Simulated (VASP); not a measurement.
# WC (Pm) in VASP: single point with r2SCAN

Aim: the single point of WC with r2SCAN.

All numbers are computed with VASP 6.6.1; they aren't measurements. Logs are shortened: lines on timing, memory, paths and dates and some standing lists are left out, and cuts for length are marked.

### Step 1. The cell of the first run

Symmetry: Pm, No. 6, monoclinic system. The conventional cell has a = 2.901 Å, b = 2.829 Å, c = 2.901 Å, α = 90.00°, β = 120.00°, γ = 90.00°. Within 3.0 Å of W (site symmetry m) lie 6 C at 2.08 to 2.36 Å and 8 W at 2.83 to 2.90 Å. Within 3.0 Å of C (site symmetry m) lie 6 W at 2.08 to 2.36 Å and 8 C at 2.83 to 2.90 Å.

### Step 2. Single point, r2SCAN (atom 1 (W) moved by (-0.225, +0.000) A along [1 1 0] and z)

POSCAR

```
WC
1.0
    2.9005014360      0.0000000000      0.0000000000
   -1.4502507180      2.5119079273      0.0000000000
    0.0000000000      0.0000000000      2.8290000000
W C
1 1
Direct
   -0.0865212091     -0.0633379210      0.0000000000
    0.6666666667      0.3333333333      0.5000000000
```

INCAR.step1

```
PREC = Accurate
ENCUT = 520
ISMEAR = 0
SIGMA = 0.15
LREAL = F
LASPH = T
NELM = 60
NBANDS = 16
GGA = PE
ALGO = Normal
EDIFF = 1E-4
LWAVE = T
LCHARG = F
```

INCAR.step2

```
PREC = Accurate
ENCUT = 520
EDIFF = 1E-7
ISMEAR = 0
SIGMA = 0.15
LREAL = F
LASPH = T
NELM = 60
ALGO = Normal
ISIF = 2
LWAVE = F
LCHARG = T
METAGGA = R2SCAN
LMIXTAU = T
LELF = T
LVHAR = T
NBANDS = 16
ISTART = 1
```

KPOINTS

```
Automatic mesh
0
Gamma
  18 18 16
```

Potentials or basis: VASP PAW PBE potentials, release 64 (W_sv, C).

The run is started by

```
> cat potpaw_PBE.64/W_sv/POTCAR potpaw_PBE.64/C/POTCAR > POTCAR
> cp INCAR.step1 INCAR
> mpirun -np 1 vasp_std > vasp.out
> cp INCAR.step2 INCAR
> mpirun -np 1 vasp_std > vasp.out
```

OUTCAR:

```text
PREC = Accurate
   ENCUT = 520
   EDIFF = 1E-7
   ISMEAR = 0
   LREAL = F
   LASPH = T
   NELM = 60
   ISIF = 2
   METAGGA = R2SCAN
   ISTART = 1

 ion  position               nearest neighbor table
   1  0.913  0.937  0.000-   2 2.08   2 2.08   2 2.16   2 2.16   2 2.36   2 2.36
   2  0.667  0.333  0.500-   1 2.08   1 2.08   1 2.16   1 2.16   1 2.36   1 2.36

  LATTYP: Found a hexagonal cell.
 ALAT       =     2.9005014360
 C/A-ratio  =     0.9753485949

  Lattice vectors:

 A1 = (   2.9005014360,   0.0000000000,   0.0000000000)
 A2 = (  -1.4502507180,   2.5119079273,   0.0000000000)
 A3 = (   0.0000000000,   0.0000000000,   2.8290000000)

Analysis of symmetry for initial positions (statically):
=====================================================================
 Subroutine PRICEL returns:
 Original cell was already a primitive cell.

 Routine SETGRP: Setting up the symmetry group for a
 hexagonal supercell.

 Subroutine GETGRP returns: Found  2 space group operations
 (whereof  2 operations were pure point group operations)
 out of a pool of 24 trial point group operations.

The static configuration has the point symmetry C_1h.

Analysis of symmetry for dynamics (positions and initial velocities):
=====================================================================
 Subroutine PRICEL returns:
 Original cell was already a primitive cell.

 Routine SETGRP: Setting up the symmetry group for a
 hexagonal supercell.

 Subroutine GETGRP returns: Found  2 space group operations
 (whereof  2 operations were pure point group operations)
 out of a pool of 24 trial point group operations.

The dynamic configuration has the point symmetry C_1h.

 Subroutine INISYM returns: Found  2 space group operations
 (whereof  2 operations are pure point group operations),
 and found     1 'primitive' translations

----------------------------------------------------------------------------------------

                                     Primitive cell

  volume of cell :      20.6115

  direct lattice vectors                    reciprocal lattice vectors
     2.900501436  0.000000000  0.000000000     0.344767973  0.199051882  0.000000000
    -1.450250718  2.511907927  0.000000000     0.000000000  0.398103764  0.000000000
     0.000000000  0.000000000  2.829000000     0.000000000  0.000000000  0.353481796

  length of vectors
     2.900501436  2.900501436  2.829000000     0.398103764  0.398103764  0.353481796

  position of ions in fractional coordinates (direct lattice)
     0.913478791  0.936662079  0.000000000
     0.666666667  0.333333333  0.500000000

  ion indices of the primitive-cell ions
   primitive index   ion index
                 1           1
                 2           2

----------------------------------------------------------------------------------------

 KPOINTS: Automatic mesh

Automatic generation of k-mesh.
 Grid dimensions read from file:
 generate k-points for:   18   18   16

 Generating k-lattice:

  Cartesian coordinates                     Fractional coordinates (reciprocal lattice)
     0.019153776  0.011058438  0.000000000     0.055555556  0.000000000  0.000000000
     0.000000000  0.022116876  0.000000000     0.000000000  0.055555556  0.000000000
     0.000000000  0.000000000  0.022092612     0.000000000  0.000000000  0.062500000

  Length of vectors
     0.022116876  0.022116876  0.022092612

  Shift w.r.t. Gamma in fractional coordinates (k-lattice)
     0.000000000  0.000000000  0.000000000

 Subroutine IBZKPT returns following result:
 ===========================================

 Found   1476 irreducible k-points:

 Following reciprocal coordinates:
            Coordinates               Weight
  0.000000  0.000000  0.000000      1.000000
  0.055556  0.000000  0.000000      2.000000
  0.000000  0.055556  0.000000      2.000000
 -0.055556  0.055556  0.000000      2.000000
  0.111111  0.000000  0.000000      2.000000
  0.000000  0.111111  0.000000      2.000000
[... 16 lines left out ...]
  0.444444 -0.000000  0.000000      2.000000
  0.000000  0.444444  0.000000      2.000000
 [... further k-points ...]
   k-points           NKPTS =   1476   k-points in BZ     NKDIM =   1476   number of bands    NBANDS=     16
   number of dos      NEDOS =    301   number of ions     NIONS =      2
   total plane-waves  NPLWV =  13824
   dimension x,y,z NGX =    24 NGY =   24 NGZ =   24
   dimension x,y,z NGXF=    48 NGYF=   48 NGZF=   48
   ions per type =               1   1
   NGX,Y,Z   is equivalent  to a cutoff of  13.76, 13.76, 14.10 a.u.
   NGXF,Y,Z  is equivalent  to a cutoff of  27.51, 27.51, 28.21 a.u.
 SYSTEM =  unknown system
   PREC   = accura    normal or accurate (medium, high low for compatibility)
   ISTART =      1    job   : 0-new  1-cont  2-samecut
   ICHARG =      0    charge: 1-file 2-atom 10-const
   ISPIN  =      1    spin polarized calculation?
   LNONCOLLINEAR =      F non collinear calculations
   LSORBIT =      F    spin-orbit coupling
   LASPH  =      T    aspherical Exc in radial PAW
   ENCUT  =  520.0 eV  38.22 Ry    6.18 a.u.   5.39  5.39  5.26*2*pi/ulx,y,z
   NELM   =     60;   NELMIN=  2; NELMDL=  0     # of ELM steps
   EDIFF  = 0.1E-06   stopping-criterion for ELM
   LREAL  =      F    real-space projection
   EDIFFG = 0.1E-05   stopping-criterion for IOM
   NSW    =      0    number of steps for IOM
   IBRION =     -1    ionic relax: 0-MD 1-quasi-New 2-CG
   NFREE  =      0    steps in history (QN), initial steepest desc. (CG)
   ISIF   =      2    stress and relaxation
   ISYM   =      2    0-nonsym 1-usesym 2-fastsym
   POTIM  = 0.5000    time-step for ionic-motion
   TEBEG  =    0.0;   TEEND  =   0.0 temperature during run
   PSTRESS=    0.0 pullay stress
   NELECT =      18.0000    total number of electrons
   NUPDOWN=      -1.0000    fix difference up-down
   EMIN   =  10.00;   EMAX   =-10.00  energy-range for DOS
   EFERMI =   0.00;   METHOD = LEGACY
   ISMEAR =     0;   SIGMA  =   0.15  broadening in eV -4-tet -1-fermi 0-gaus
   EFERMI_NEDOS =   21; number of points for ismear=-14 and -15
   IALGO  =     38    algorithm
   IMIX   =      4    mixing-type and parameters
     AMIX     =   0.40;   BMIX     =  1.00
     AMIX_MAG =   1.60;   BMIX_MAG =  1.00
  volume/ion in A,a.u.               =      10.31        69.55
  Fermi-wavevector in a.u.,A,eV,Ry     =   1.564813  2.957068 33.315762  2.448639
  Thomas-Fermi vector in A             =   2.667381
   LORBIT       =      0    0 simple, 1 ext, 2 COOP (PROOUT), +10 PAW based schemes
   METAGGA = R2SCAN    functional components
   LHFCALC =     F    Hartree Fock is set to
   AEXX    =    0.0000 exact exchange contribution
   IVDW    =     0    specifies the selected vdW correction
   LEPSILON=     F    determine dielectric tensor
   LRPA    =     F    only Hartree local field effects (RPA)
 non-spin polarized calculation
 Gauss-broadening in eV      SIGMA  =   0.15
  energy-cutoff  :      520.00
  volume of cell :       20.61
 maximum number of plane-waves:       580
 NGX is ok and might be reduce to    24

 number of electron      18.0000001 magnetization

 Free energy of the ion-electron system (eV)
  ---------------------------------------------------
  ext. energy  EPLUGINS =         0.00000000
  ---------------------------------------------------
  free energy    TOTEN  =       -61.22467122 eV

  energy without entropy =      -61.22132487  energy(sigma->0) =      -61.22299805

 E-fermi :  11.2979     XC(G=0): -15.0012

 val. band max:       11.2968574272   @ k =  -0.2778  -0.3889   0.0625
 cond. band min:      11.2999673016   @ k =   0.0556   0.1111   0.5000
 fundamental gap:      0.0031098744
 Fermi energy:        11.2978764676

 k-point     1 :       0.0000    0.0000    0.0000
  band No.  band energies     occupation
      1     -64.8154      2.00000
      2     -28.1603      2.00000
      3     -28.0325      2.00000
      4     -28.0165      2.00000
      5      -4.2593      2.00000
      6       6.3130      2.00000
[... 8 lines left out ...]
     15      26.2859      0.00000
     16      27.7030      0.00000

 k-point     2 :       0.0556    0.0000    0.0000
  band No.  band energies     occupation
      1     -64.8134      2.00000
      2     -28.1569      2.00000
      3     -28.0455      2.00000
      4     -28.0372      2.00000
      5      -4.1825      2.00000
      6       6.3597      2.00000
[... 8 lines left out ...]
     15      25.7260      0.00000
     16      28.4322      0.00000

 k-point     3 :       0.0000    0.0556    0.0000
  band No.  band energies     occupation
      1     -64.8134      2.00000
      2     -28.1565      2.00000
      3     -28.0572      2.00000
      4     -28.0271      2.00000
      5      -4.1695      2.00000
      6       6.3268      2.00000
[... 8 lines left out ...]
     15      26.2442      0.00000
     16      27.8971      0.00000

 k-point     4 :      -0.0556    0.0556    0.0000
  band No.  band energies     occupation
      1     -64.8134      2.00000
      2     -28.1566      2.00000
      3     -28.0602      2.00000
      4     -28.0238      2.00000
      5      -4.1719      2.00000
      6       6.3436      2.00000
[... 8 lines left out ...]
     15      26.1421      0.00000
     16      27.8597      0.00000
[... 324 lines left out ...]
 k-point    22 :      -0.3889    0.3889    0.0000
  band No.  band energies     occupation
      1     -64.7555      2.00000
      2     -28.8245      2.00000
      3     -28.2017      2.00000
      4     -28.0492      2.00000
      5      -1.1602      2.00000
      6       3.9006      2.00000
[... 8 lines left out ...]
     15      25.5392      0.00000
     16      28.8934      0.00000

 k-point    23 :       0.4444   -0.0000    0.0000
  band No.  band energies     occupation
      1     -64.7505      2.00000
      2     -28.8540      2.00000
      3     -28.2287      2.00000
      4     -28.0501      2.00000
      5      -1.5140      2.00000
      6       4.3952      2.00000
[... 8 lines left out ...]
     15      25.0027      0.00000
     16      29.4101      0.00000

 k-point    24 :       0.0000    0.4444    0.0000
  band No.  band energies     occupation
      1     -64.7493      2.00000
      2     -28.9011      2.00000
      3     -28.2250      2.00000
      4     -28.0353      2.00000
      5      -0.4890      2.00000
      6       3.2717      2.00000
[... 8 lines left out ...]
     15      24.7987      0.00000
     16      30.0214      0.00000

 [... further k-points ...]

------------------------ aborting loop because EDIFF is reached ----------------------------------------

  FORCE on cell =-STRESS in cart. coord.  units (eV):
  Direction    XX          YY          ZZ          XY          YZ          ZX
  --------------------------------------------------------------------------------------
  -------------------------------------------------------------------------------------
  Total        0.6882445      2.2390326      2.3029468     -0.7468628      0.0000000      0.0000000
  in kB       53.4987464    174.0448815    179.0130729    -58.0552698      0.0000000      0.0000000
  external PRESSURE =     135.5189003 kB  Pullay stress =       0.0000000 kB

 VOLUME and BASIS-vectors are now :
 -----------------------------------------------------------------------------
  energy-cutoff  :      520.00
  volume of cell :       20.61
      direct lattice vectors                 reciprocal lattice vectors
     2.900501436  0.000000000  0.000000000     0.344767973  0.199051882  0.000000000
    -1.450250718  2.511907927  0.000000000     0.000000000  0.398103764  0.000000000
     0.000000000  0.000000000  2.829000000     0.000000000  0.000000000  0.353481796

 POSITION                                       TOTAL-FORCE (eV/Angst)
 -----------------------------------------------------------------------------------
      1.29115      2.35281      0.00000         2.028269      2.523023      0.000000
      1.45025      0.83730      1.41450        -2.028269     -2.523023      0.000000
 -----------------------------------------------------------------------------------
    total drift:                                0.000019     -0.000003      0.000000

  FREE ENERGIE OF THE ION-ELECTRON SYSTEM (eV)
  ---------------------------------------------------
  free  energy   TOTEN  =       -61.2246712208 eV

  energy  without entropy=      -61.2213248731  energy(sigma->0) =      -61.22299805
```

It took 9.8 min on 1 thread of Intel Xeon 6975P-C (Granite Rapids), shared host; peak memory 0.56 GiB.

What came out:

```yaml
Free_energy: -61.2247 eV
Pressure: 13.6 GPa
Largest_force: 3.237 eV/Å
Band_gap_on_the_k_mesh: zero (bands 9 and 10 overlap by 1.69 eV)
```

Forces in eV/Å, atoms in the order of the input:
```
W    2.028  2.523  0.000
C   -2.028 -2.523  0.000
```

Caveat: the cell differs from its parent crystal (atom 1 (W) moved by (-0.225, +0.000) A along [1 1 0] and z); the stress differs along the axes, from 5 to 18 GPa; the PAW data sets were made with another functional, which shifts forces and pressure a little; spin-orbit coupling is left out, which moves the levels of the heavy elements.
